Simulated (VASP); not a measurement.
# As (P6_3/mmc) in VASP: notebook, part 2 of 2

VASP 6.6.1. The steps go on from the part before.

## (4) Single point, PBE, non-collinear spin, zero start, spin-orbit coupling

Contents of INCAR:

```
  PREC = Accurate
  ENCUT = 520
  EDIFF = 1E-6
  ISMEAR = -1
  SIGMA = 0.08
  LREAL = False
  LASPH = True
  NELM = 150
  ALGO = Normal
  ISIF = 2
  LWAVE = False
  LCHARG = False
  MAGMOM = 0 0 0 0 0 0
  LORBIT = 11
  LSORBIT = True
  GGA_COMPAT = False
  LORBMOM = True
  GGA = PE
  NBANDS = 22
```

Contents of KPOINTS:

```
regular mesh
0
Gamma
  15 15 8
```

Contents of POSCAR:

```
As
1.0
    2.9825076193      0.0000000000      0.0000000000
   -1.4912538096      2.5829273653      0.0000000000
    0.0000000000      0.0000000000      5.0051600841
As
2
Direct
    0.3333333333      0.6666666667      0.2500000000
    0.6666666667      0.3333333333      0.7500000000
```

Potentials or basis: VASP PAW PBE potentials, release 64 (As).

Started as:

```bash
$ cat potpaw_PBE.64/As/POTCAR > POTCAR
$ mpirun -np 1 vasp_ncl > vasp.out
```

OUTCAR:

```text
PREC = Accurate
   ENCUT = 520
   EDIFF = 1E-6
   ISMEAR = -1
   LREAL = False
   LASPH = True
   NELM = 150
   ISIF = 2
   LORBIT = 11
   LSORBIT = True
   GGA = PE

 ion  position               nearest neighbor table
   1  0.333  0.667  0.250-
   2  0.667  0.333  0.750-

  LATTYP: Found a hexagonal cell.
 ALAT       =     2.9825076193
 C/A-ratio  =     1.6781717678

  Lattice vectors:

 A1 = (   2.9825076193,   0.0000000000,   0.0000000000)
 A2 = (  -1.4912538096,   2.5829273653,   0.0000000000)
 A3 = (   0.0000000000,   0.0000000000,   5.0051600841)

Analysis of symmetry for initial positions (statically):
=====================================================================
 Subroutine PRICEL returns:
 Original cell was already a primitive cell.

 Routine SETGRP: Setting up the symmetry group for a
 hexagonal supercell.

 Subroutine GETGRP returns: Found 24 space group operations
 (whereof 12 operations were pure point group operations)
 out of a pool of 24 trial point group operations.

The static configuration has the point symmetry D_3d.
 The point group associated with its full space group is D_6h.

Analysis of symmetry for dynamics (positions and initial velocities):
=====================================================================
 Subroutine PRICEL returns:
 Original cell was already a primitive cell.

 Routine SETGRP: Setting up the symmetry group for a
 hexagonal supercell.

 Subroutine GETGRP returns: Found 24 space group operations
 (whereof 12 operations were pure point group operations)
 out of a pool of 24 trial point group operations.

The dynamic configuration has the point symmetry D_3d.
 The point group associated with its full space group is D_6h.

Analysis of structural, dynamic, and magnetic symmetry:
=====================================================================
 Subroutine PRICEL returns:
 Original cell was already a primitive cell.

 Routine SETGRP: Setting up the symmetry group for a
 hexagonal supercell.

 Subroutine GETGRP returns: Found 24 space group operations
 (whereof 12 operations were pure point group operations)
 out of a pool of 24 trial point group operations.

The overall configuration has the point symmetry D_3d.
 The point group associated with its full space group is D_6h.

 Subroutine INISYM returns: Found 24 space group operations
 (whereof 12 operations are pure point group operations),
 and found     1 'primitive' translations

----------------------------------------------------------------------------------------

                                     Primitive cell

  volume of cell :      38.5578

  direct lattice vectors                    reciprocal lattice vectors
     2.982507619  0.000000000  0.000000000     0.335288330  0.193578808  0.000000000
    -1.491253810  2.582927365  0.000000000     0.000000000  0.387157616  0.000000000
     0.000000000  0.000000000  5.005160084     0.000000000  0.000000000  0.199793809

  length of vectors
     2.982507619  2.982507619  5.005160084     0.387157616  0.387157616  0.199793809

  position of ions in fractional coordinates (direct lattice)
[... 739 lines left out ...]
 [... further k-points ...]
[... 5 lines left out ...]
  --------------------------------------------------------------------------------------
  -------------------------------------------------------------------------------------
  Total        0.0261094      0.0261094      0.0171638      0.0000000     -0.0000000      0.0000000
  in kB        1.0849156      1.0849156      0.7131999      0.0000000     -0.0000000      0.0000000
  external PRESSURE =       0.9610104 kB  Pullay stress =       0.0000000 kB

 VOLUME and BASIS-vectors are now :
 -----------------------------------------------------------------------------
  energy-cutoff  :      520.00
  volume of cell :       38.56
      direct lattice vectors                 reciprocal lattice vectors
     2.982507619  0.000000000  0.000000000     0.335288330  0.193578808  0.000000000
    -1.491253810  2.582927365  0.000000000     0.000000000  0.387157616  0.000000000
     0.000000000  0.000000000  5.005160084     0.000000000  0.000000000  0.199793809

 POSITION                                       TOTAL-FORCE (eV/Angst)
 -----------------------------------------------------------------------------------
     -0.00000      1.72195      1.25129        -0.000000      0.000000      0.000000
      1.49125      0.86098      3.75387         0.000000      0.000000      0.000000
 -----------------------------------------------------------------------------------
    total drift:                               -0.000000      0.000000     -0.000000

  FREE ENERGIE OF THE ION-ELECTRON SYSTEM (eV)
  ---------------------------------------------------
  free  energy   TOTEN  =        -8.3938883030 eV

  energy  without entropy=       -8.3714018889  energy(sigma->0) =       -8.38264510

 orbital moment (x)

 # of ion     p       d       tot
 ----------------------------------------
  1         0.000   0.000   0.000
  2         0.000   0.000   0.000
 ----------------------------------------
            0.000   0.000   0.000

 orbital moment (y)

 # of ion     p       d       tot
 ----------------------------------------
  1        -0.000   0.000  -0.000
  2        -0.000  -0.000  -0.000
 ----------------------------------------
           -0.000   0.000  -0.000

 orbital moment (z)

 # of ion     p       d       tot
 ----------------------------------------
  1         0.000   0.000   0.000
  2        -0.000  -0.000  -0.000
 ----------------------------------------
           -0.000  -0.000  -0.000

 Spin-Orbit-Coupling matrix elements

 Ion:    1  E_soc:     -0.0271256
 l=   1
     0.0000000    -0.0045126    -0.0044882
    -0.0045126     0.0000000    -0.0045126
    -0.0044882    -0.0045126     0.0000000
 l=   2
     0.0000000    -0.0000028     0.0000000    -0.0000028    -0.0000158
    -0.0000028     0.0000000    -0.0000103    -0.0000018    -0.0000028
     0.0000000    -0.0000103     0.0000000    -0.0000103     0.0000000
    -0.0000028    -0.0000018    -0.0000103     0.0000000    -0.0000028
    -0.0000158    -0.0000028     0.0000000    -0.0000028     0.0000000
 l=   3
     0.0000000     0.0000000     0.0000000     0.0000000     0.0000000     0.0000000     0.0000000
     0.0000000     0.0000000     0.0000000     0.0000000     0.0000000     0.0000000     0.0000000
     0.0000000     0.0000000     0.0000000     0.0000000     0.0000000     0.0000000     0.0000000
     0.0000000     0.0000000     0.0000000     0.0000000     0.0000000     0.0000000     0.0000000
     0.0000000     0.0000000     0.0000000     0.0000000     0.0000000     0.0000000     0.0000000
     0.0000000     0.0000000     0.0000000     0.0000000     0.0000000     0.0000000     0.0000000
     0.0000000     0.0000000     0.0000000     0.0000000     0.0000000     0.0000000     0.0000000

 Ion:    2  E_soc:     -0.0271256
 l=   1
     0.0000000    -0.0045126    -0.0044882
    -0.0045126     0.0000000    -0.0045126
    -0.0044882    -0.0045126     0.0000000
 l=   2
     0.0000000    -0.0000028     0.0000000    -0.0000028    -0.0000158
    -0.0000028     0.0000000    -0.0000103    -0.0000018    -0.0000028
     0.0000000    -0.0000103     0.0000000    -0.0000103     0.0000000
    -0.0000028    -0.0000018    -0.0000103     0.0000000    -0.0000028
    -0.0000158    -0.0000028     0.0000000    -0.0000028     0.0000000
 l=   3
     0.0000000     0.0000000     0.0000000     0.0000000     0.0000000     0.0000000     0.0000000
     0.0000000     0.0000000     0.0000000     0.0000000     0.0000000     0.0000000     0.0000000
     0.0000000     0.0000000     0.0000000     0.0000000     0.0000000     0.0000000     0.0000000
     0.0000000     0.0000000     0.0000000     0.0000000     0.0000000     0.0000000     0.0000000
     0.0000000     0.0000000     0.0000000     0.0000000     0.0000000     0.0000000     0.0000000
     0.0000000     0.0000000     0.0000000     0.0000000     0.0000000     0.0000000     0.0000000
     0.0000000     0.0000000     0.0000000     0.0000000     0.0000000     0.0000000     0.0000000

 total charge

# of ion       s       p       d       tot
------------------------------------------
    1        1.349   1.203   0.048   2.601
    2        1.349   1.203   0.048   2.601
--------------------------------------------------
tot          2.698   2.407   0.097   5.202

 magnetization (x)

# of ion       s       p       d       tot
------------------------------------------
    1       -0.000   0.000   0.000  -0.000
    2       -0.000  -0.000   0.000  -0.000
--------------------------------------------------
tot         -0.000  -0.000   0.000  -0.000

 magnetization (y)

# of ion       s       p       d       tot
------------------------------------------
    1       -0.000   0.000   0.000  -0.000
    2       -0.000   0.000   0.000  -0.000
--------------------------------------------------
tot         -0.000   0.000   0.000  -0.000

 magnetization (z)

# of ion       s       p       d       tot
------------------------------------------
    1        0.000   0.000   0.000   0.000
    2        0.000   0.000   0.000   0.000
--------------------------------------------------
tot          0.000   0.000   0.000   0.000
```

stdout:

```text
POSCAR found type information on POSCAR As
 POSCAR found :  1 types and       2 ions
 scaLAPACK will be used
 LDA part: xc-table for (Slater+PW92), standard interpolation
 POSCAR, INCAR and KPOINTS ok, starting setup
 FFT: planning ... GRIDC
 FFT: planning ... GRID_SOFT
 FFT: planning ... GRID
 WAVECAR not read
 entering main loop
```

Wall time 99 s (1 thread of Intel Xeon Platinum 8488C (Sapphire Rapids), shared host); peak memory 0.34 GiB.

Results:

```yaml
Free_energy: -8.3939 eV
Pressure: 0.1 GPa
Net_moment: 0.00 μB per cell
Valence_electrons_inside_the_program's_atomic_spheres: As 2.60
```

Moments on the atoms (μB; x, y, z):
```
As  0.00 0.00 0.00
As  0.00 0.00 0.00
```

## (5) The runs side by side

| task | spin | cell | cutoff (eV) | gap on the mesh (eV) | pressure (GPa) |
| --- | --- | --- | --- | --- | --- |
| single point | off | a = 2.983, b = 2.983, c = 5.005 Å, angles 90.0, 90.0, 120.0°, 2 atoms | 520 | none | 0.0 |
| relaxation of cell and atoms | off | relaxed from a = 2.512, b = 2.512, c = 4.070 Å, angles 90.0, 90.0, 120.0°, 2 atoms | 600 | none | 0.0 |
| single point | non-collinear, zero start, SOC | a = 2.983, b = 2.983, c = 5.005 Å, angles 90.0, 90.0, 120.0°, 2 atoms | 520 | - | 0.1 |

Alike in all rows: level PBE; potentials or basis VASP PAW PBE potentials, release 64 (As); k mesh 15 × 15 × 8; smearing fermi-dirac 0.08 eV.

Total energies depend on the potentials used, so only differences within one code and one set of settings carry meaning.
